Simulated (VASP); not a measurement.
# AcC (Pm-3m) in VASP: notebook

The runs below take AcC through single point, with PBEsol.

Program: VASP 6.6.1. These are calculated values, not measurements. Logs are shortened: lines on timing, memory, paths and dates and some standing lists are left out, and cuts for length are marked.

## (1) The cell of the first run

It takes space group Pm-3m (No. 221, cubic). The conventional cell has a = 3.363 Å, b = 3.363 Å, c = 3.363 Å, α = 90.00°, β = 90.00°, γ = 90.00°. Ac (site symmetry m-3m) has 8 C at 2.91 Å and 6 Ac at 3.36 Å within 3.8 Å. Within 3.8 Å of C (site symmetry m-3m) lie 8 Ac at 2.91 Å and 6 C at 3.36 Å.

## (2) Single point, PBEsol

File INCAR:

```
  PREC = Accurate
  ENCUT = 520
  EDIFF = 1E-6
  ISMEAR = 0
  SIGMA = 0.05
  LREAL = False
  LASPH = True
  NELM = 100
  ALGO = Normal
  ISIF = 2
  LWAVE = False
  LCHARG = True
  GGA = PS
  LELF = True
  LVHAR = True
  NBANDS = 14
```

File KPOINTS:

```
regular mesh
0
Gamma
  10 10 10
```

File POSCAR:

```
AcC
1.0
    3.3630580055      0.0000000000      0.0000000000
    0.0000000000      3.3630580055      0.0000000000
    0.0000000000      0.0000000000      3.3630580055
Ac C
1 1
Direct
    0.0000000000      0.0000000000      0.0000000000
    0.5000000000      0.5000000000      0.5000000000
```

Potentials or basis: VASP PAW PBE potentials, release 64 (Ac, C).

Launch:

```sh
cat potpaw_PBE.64/Ac/POTCAR potpaw_PBE.64/C/POTCAR > POTCAR
mpirun -np 1 vasp_std > vasp.out
```

OUTCAR:

```text
PREC = Accurate
   ENCUT = 520
   EDIFF = 1E-6
   ISMEAR = 0
   LREAL = False
   LASPH = True
   NELM = 100
   ISIF = 2
   GGA = PS

 ion  position               nearest neighbor table
   1  0.000  0.000  0.000-
   2  0.500  0.500  0.500-

  LATTYP: Found a simple cubic cell.
 ALAT       =     3.3630580055

  Lattice vectors:

 A1 = (   3.3630580055,   0.0000000000,   0.0000000000)
 A2 = (   0.0000000000,   3.3630580055,   0.0000000000)
 A3 = (   0.0000000000,   0.0000000000,   3.3630580055)

Analysis of symmetry for initial positions (statically):
=====================================================================
 Subroutine PRICEL returns:
 Original cell was already a primitive cell.

 Routine SETGRP: Setting up the symmetry group for a
 simple cubic supercell.

 Subroutine GETGRP returns: Found 48 space group operations
 (whereof 48 operations were pure point group operations)
 out of a pool of 48 trial point group operations.

The static configuration has the point symmetry O_h .

Analysis of symmetry for dynamics (positions and initial velocities):
=====================================================================
 Subroutine PRICEL returns:
 Original cell was already a primitive cell.

 Routine SETGRP: Setting up the symmetry group for a
 simple cubic supercell.

 Subroutine GETGRP returns: Found 48 space group operations
 (whereof 48 operations were pure point group operations)
 out of a pool of 48 trial point group operations.

The dynamic configuration has the point symmetry O_h .

 Subroutine INISYM returns: Found 48 space group operations
 (whereof 48 operations are pure point group operations),
 and found     1 'primitive' translations

----------------------------------------------------------------------------------------

                                     Primitive cell

  volume of cell :      38.0367

  direct lattice vectors                    reciprocal lattice vectors
     3.363058006  0.000000000  0.000000000     0.297348425  0.000000000  0.000000000
     0.000000000  3.363058006  0.000000000     0.000000000  0.297348425  0.000000000
     0.000000000  0.000000000  3.363058006     0.000000000  0.000000000  0.297348425

  length of vectors
     3.363058006  3.363058006  3.363058006     0.297348425  0.297348425  0.297348425

  position of ions in fractional coordinates (direct lattice)
     0.000000000  0.000000000  0.000000000
     0.500000000  0.500000000  0.500000000

  ion indices of the primitive-cell ions
   primitive index   ion index
                 1           1
                 2           2

----------------------------------------------------------------------------------------

 KPOINTS: regular mesh

Automatic generation of k-mesh.
 Grid dimensions read from file:
 generate k-points for:   10   10   10

 Generating k-lattice:

  Cartesian coordinates                     Fractional coordinates (reciprocal lattice)
     0.029734842  0.000000000  0.000000000     0.100000000  0.000000000  0.000000000
     0.000000000  0.029734842  0.000000000     0.000000000  0.100000000  0.000000000
     0.000000000  0.000000000  0.029734842     0.000000000  0.000000000  0.100000000

  Length of vectors
     0.029734842  0.029734842  0.029734842

  Shift w.r.t. Gamma in fractional coordinates (k-lattice)
     0.000000000  0.000000000  0.000000000

 Subroutine IBZKPT returns following result:
 ===========================================

 Found     56 irreducible k-points:

 Following reciprocal coordinates:
            Coordinates               Weight
  0.000000  0.000000  0.000000      1.000000
  0.100000  0.000000  0.000000      6.000000
  0.200000  0.000000  0.000000      6.000000
  0.300000  0.000000  0.000000      6.000000
  0.400000  0.000000  0.000000      6.000000
  0.500000  0.000000  0.000000      3.000000
[... 16 lines left out ...]
  0.200000  0.100000  0.100000     24.000000
  0.300000  0.100000  0.100000     24.000000
 [... further k-points ...]
   k-points           NKPTS =     56   k-points in BZ     NKDIM =     56   number of bands    NBANDS=     14
   number of dos      NEDOS =    301   number of ions     NIONS =      2
   total plane-waves  NPLWV =  21952
   dimension x,y,z NGX =    28 NGY =   28 NGZ =   28
   dimension x,y,z NGXF=    56 NGYF=   56 NGZF=   56
   ions per type =               1   1
   NGX,Y,Z   is equivalent  to a cutoff of  13.84, 13.84, 13.84 a.u.
   NGXF,Y,Z  is equivalent  to a cutoff of  27.68, 27.68, 27.68 a.u.
 SYSTEM =  unknown system
   PREC   = accura    normal or accurate (medium, high low for compatibility)
   ISTART =      0    job   : 0-new  1-cont  2-samecut
   ICHARG =      2    charge: 1-file 2-atom 10-const
   ISPIN  =      1    spin polarized calculation?
   LNONCOLLINEAR =      F non collinear calculations
   LSORBIT =      F    spin-orbit coupling
   LASPH  =      T    aspherical Exc in radial PAW
   ENCUT  =  520.0 eV  38.22 Ry    6.18 a.u.   6.25  6.25  6.25*2*pi/ulx,y,z
   NELM   =    100;   NELMIN=  2; NELMDL= -5     # of ELM steps
   EDIFF  = 0.1E-05   stopping-criterion for ELM
   LREAL  =      F    real-space projection
   EDIFFG = 0.1E-04   stopping-criterion for IOM
   NSW    =      0    number of steps for IOM
   IBRION =     -1    ionic relax: 0-MD 1-quasi-New 2-CG
   NFREE  =      0    steps in history (QN), initial steepest desc. (CG)
   ISIF   =      2    stress and relaxation
   ISYM   =      2    0-nonsym 1-usesym 2-fastsym
   POTIM  = 0.5000    time-step for ionic-motion
   TEBEG  =    0.0;   TEEND  =   0.0 temperature during run
   PSTRESS=    0.0 pullay stress
   NELECT =      15.0000    total number of electrons
   NUPDOWN=      -1.0000    fix difference up-down
   EMIN   =  10.00;   EMAX   =-10.00  energy-range for DOS
[... 5 lines left out ...]
     AMIX     =   0.40;   BMIX     =  1.00
     AMIX_MAG =   1.60;   BMIX_MAG =  1.00
  volume/ion in A,a.u.               =      19.02       128.34
  Fermi-wavevector in a.u.,A,eV,Ry     =   1.200524  2.268662 19.609508  1.441258
  Thomas-Fermi vector in A             =   2.336358
   LORBIT       =      0    0 simple, 1 ext, 2 COOP (PROOUT), +10 PAW based schemes
   GGA     = PS    functional components
   LHFCALC =     F    Hartree Fock is set to
   AEXX    =    0.0000 exact exchange contribution
   IVDW    =     0    specifies the selected vdW correction
   LEPSILON=     F    determine dielectric tensor
   LRPA    =     F    only Hartree local field effects (RPA)
 non-spin polarized calculation
 Gauss-broadening in eV      SIGMA  =   0.05
  energy-cutoff  :      520.00
  volume of cell :       38.04
 maximum number of plane-waves:      1064
 NGX is ok and might be reduce to    28
   NGX = 13   NGY = 13   NGZ = 13

 number of electron      15.0000000 magnetization

 Free energy of the ion-electron system (eV)
  ---------------------------------------------------
  ext. energy  EPLUGINS =         0.00000000
  ---------------------------------------------------
  free energy    TOTEN  =       -12.40717908 eV

  energy without entropy =      -12.40362557  energy(sigma->0) =      -12.40540233

 E-fermi :   8.0392     XC(G=0): -11.4826

 val. band max:        8.0316439922   @ k =   0.5000   0.1000   0.1000
 cond. band min:       8.0411468324   @ k =   0.3000   0.1000   0.0000
 fundamental gap:      0.0095028403
 Fermi energy:         8.0392293367

 k-point     1 :       0.0000    0.0000    0.0000
  band No.  band energies     occupation
      1     -26.5935      2.00000
      2      -5.2755      2.00000
      3      -5.2755      2.00000
      4      -5.2755      2.00000
      5      -1.7434      2.00000
      6       7.5022      2.00000
      7       7.5022      2.00000
      8       8.9086      0.00000
      9       8.9086      0.00000
     10       8.9086      0.00000
     11      13.2789      0.00000
     12      13.6960      0.00000
     13      13.6960      0.00000
     14      13.6960      0.00000

 k-point     2 :       0.1000    0.0000    0.0000
  band No.  band energies     occupation
      1     -26.5716      2.00000
      2      -5.7238      2.00000
      3      -5.2408      2.00000
      4      -5.2408      2.00000
      5      -1.4056      2.00000
      6       7.5822      2.00000
      7       7.6294      2.00000
      8       8.7139      0.00000
      9       8.7849      0.00000
     10       8.7849      0.00000
     11      13.5048      0.00000
     12      13.6511      0.00000
     13      13.6511      0.00000
     14      13.8054      0.00000

 k-point     3 :       0.2000    0.0000    0.0000
  band No.  band energies     occupation
      1     -26.5133      2.00000
      2      -6.6395      2.00000
      3      -5.1481      2.00000
      4      -5.1481      2.00000
      5      -0.7294      2.00000
      6       6.8549      2.00000
      7       7.8131      2.00000
      8       8.4497      0.00000
      9       8.4497      0.00000
     10       9.6265      0.00000
     11      12.9934      0.00000
     12      13.6177      0.00000
     13      13.6177      0.00000
     14      14.8803      0.00000
[... 324 lines left out ...]
 k-point    23 :       0.2000    0.1000    0.1000
  band No.  band energies     occupation
      1     -26.4701      2.00000
      2      -6.5633      2.00000
      3      -5.5568      2.00000
      4      -5.4244      2.00000
      5      -0.3388      2.00000
      6       6.7563      2.00000
      7       7.7767      2.00000
      8       8.2458      0.00000
      9       8.8502      0.00000
     10       9.8613      0.00000
     11      13.0512      0.00000
     12      13.1322      0.00000
     13      13.8792      0.00000
     14      14.5176      0.00000

 k-point    24 :       0.3000    0.1000    0.1000
  band No.  band energies     occupation
      1     -26.3971      2.00000
      2      -7.4127      2.00000
      3      -5.4165      2.00000
      4      -5.2991      2.00000
      5       0.1247      2.00000
      6       5.8671      2.00000
      7       7.4320      2.00000
      8       8.2506      0.00000
      9       8.9521      0.00000
     10      11.3373      0.00000
     11      12.7188      0.00000
     12      12.9701      0.00000
     13      13.9115      0.00000
     14      14.4199      0.00000

 [... further k-points ...]

------------------------ aborting loop because EDIFF is reached ----------------------------------------

  FORCE on cell =-STRESS in cart. coord.  units (eV):
  Direction    XX          YY          ZZ          XY          YZ          ZX
  --------------------------------------------------------------------------------------
  -------------------------------------------------------------------------------------
  Total        0.0370780      0.0370780      0.0370780     -0.0000000     -0.0000000      0.0000000
  in kB        1.5617940      1.5617940      1.5617940     -0.0000000     -0.0000000      0.0000000
  external PRESSURE =       1.5617940 kB  Pullay stress =       0.0000000 kB

 VOLUME and BASIS-vectors are now :
 -----------------------------------------------------------------------------
  energy-cutoff  :      520.00
  volume of cell :       38.04
      direct lattice vectors                 reciprocal lattice vectors
     3.363058006  0.000000000  0.000000000     0.297348425  0.000000000  0.000000000
     0.000000000  3.363058006  0.000000000     0.000000000  0.297348425  0.000000000
     0.000000000  0.000000000  3.363058006     0.000000000  0.000000000  0.297348425

 POSITION                                       TOTAL-FORCE (eV/Angst)
 -----------------------------------------------------------------------------------
      0.00000      0.00000      0.00000         0.000000      0.000000      0.000000
      1.68153      1.68153      1.68153         0.000000      0.000000      0.000000
 -----------------------------------------------------------------------------------
    total drift:                                0.000000      0.000000      0.000000

  FREE ENERGIE OF THE ION-ELECTRON SYSTEM (eV)
  ---------------------------------------------------
  free  energy   TOTEN  =       -12.4071790809 eV

  energy  without entropy=      -12.4036255692  energy(sigma->0) =      -12.40540233
```

Wall time 24 s (1 thread of Intel Xeon Platinum 8488C (Sapphire Rapids), shared host); peak memory 0.19 GiB.

What came out:

- Free energy: -12.4072 eV
- Pressure: 0.2 GPa
- Band gap on the k mesh: zero (an odd number of electrons rules out a gap without spin polarisation)

Levels at points of the mesh, in eV from the Fermi level:
| k point | band 4 | band 5 | band 6 | band 7 | band 8 | band 9 | band 10 | band 11 | band 12 | band 13 |
| --- | --- | --- | --- | --- | --- | --- | --- | --- | --- | --- |
| (0.00, 0.00, 0.00) | -13.31 | -9.78 | -0.54 | -0.54 | 0.87 | 0.87 | 0.87 | 5.24 | 5.66 | 5.66 |
| (0.50, 0.00, 0.00) | -12.93 | -7.17 | -3.69 | -0.50 | -0.50 | 0.67 | 3.39 | 5.25 | 5.92 | 5.92 |
| (0.50, 0.50, 0.00) | -12.63 | -9.06 | -0.51 | -0.51 | 0.41 | 1.00 | 3.84 | 4.69 | 4.69 | 5.63 |
| (0.50, 0.50, 0.50) | -15.10 | -7.88 | -3.87 | -3.87 | -3.87 | 6.15 | 6.15 | 6.15 | 7.38 | 7.49 |

Caveat: the PAW data sets were made with another functional, which shifts forces and pressure a little; spin-orbit coupling is left out, which moves the levels of the heavy elements; an odd number of electrons without spin polarisation forces a metal; a magnetic or distorted state may lie lower.

## (3) Single point, PBEsol

This run uses another cell than the first one, of 19.52 Å³/atom.

File INCAR:

```
SYSTEM = AcC
PREC = Accurate
ENCUT = 520
EDIFF = 1E-6
ISMEAR = 0
SIGMA = 0.05
LREAL = .FALSE.
LASPH = .TRUE.
NELM = 60
ALGO = Normal
ISIF = 2
LWAVE = .FALSE.
LCHARG = .FALSE.
GGA = PS
NBANDS = 14
```

File KPOINTS:

```
Automatic mesh
0
G
  10 10 10
  0 0 0
```

File POSCAR:

```
AcC
1.0
    3.3925760738      0.0000000000      0.0000000000
    0.0000000000      3.3925760738      0.0000000000
    0.0000000000      0.0000000000      3.3925760738
Ac C
1 1
Direct
    0.0000000000      0.0000000000      0.0000000000
    0.5000000000      0.5000000000      0.5000000000
```

Potentials or basis: VASP PAW PBE potentials, release 64 (Ac, C).

Launch:

```sh
cat potpaw_PBE.64/Ac/POTCAR potpaw_PBE.64/C/POTCAR > POTCAR
mpirun -np 1 vasp_std > vasp.out
```

Wall time 28 s (1 thread of Intel Xeon Platinum 8488C (Sapphire Rapids), shared host); peak memory 0.19 GiB.

The run converged. Its results:

```
Free energy            : -12.4014 eV
Pressure               : -2.0 GPa
Band gap on the k mesh : zero (an odd number of electrons rules out a gap without spin polarisation)
```

Levels at points of the mesh, in eV from the Fermi level:
```csv
k point,band 5,band 6,band 7,band 8,band 9,band 10,band 11,band 12
"(0.00, 0.00, 0.00)",-9.72,-0.51,-0.51,0.83,0.83,0.83,4.90,5.60
"(0.50, 0.00, 0.00)",-7.24,-3.66,-0.47,-0.47,0.66,3.41,5.18,5.85
"(0.50, 0.50, 0.00)",-8.98,-0.53,-0.53,0.43,0.93,3.70,4.59,4.59
"(0.50, 0.50, 0.50)",-7.85,-3.76,-3.76,-3.76,6.04,6.04,6.04,7.24
```

Caveat: the PAW data sets were made with another functional, which shifts forces and pressure a little; spin-orbit coupling is left out, which moves the levels of the heavy elements; an odd number of electrons without spin polarisation forces a metal; a magnetic or distorted state may lie lower.

(Part 1 of 2 ends here.)
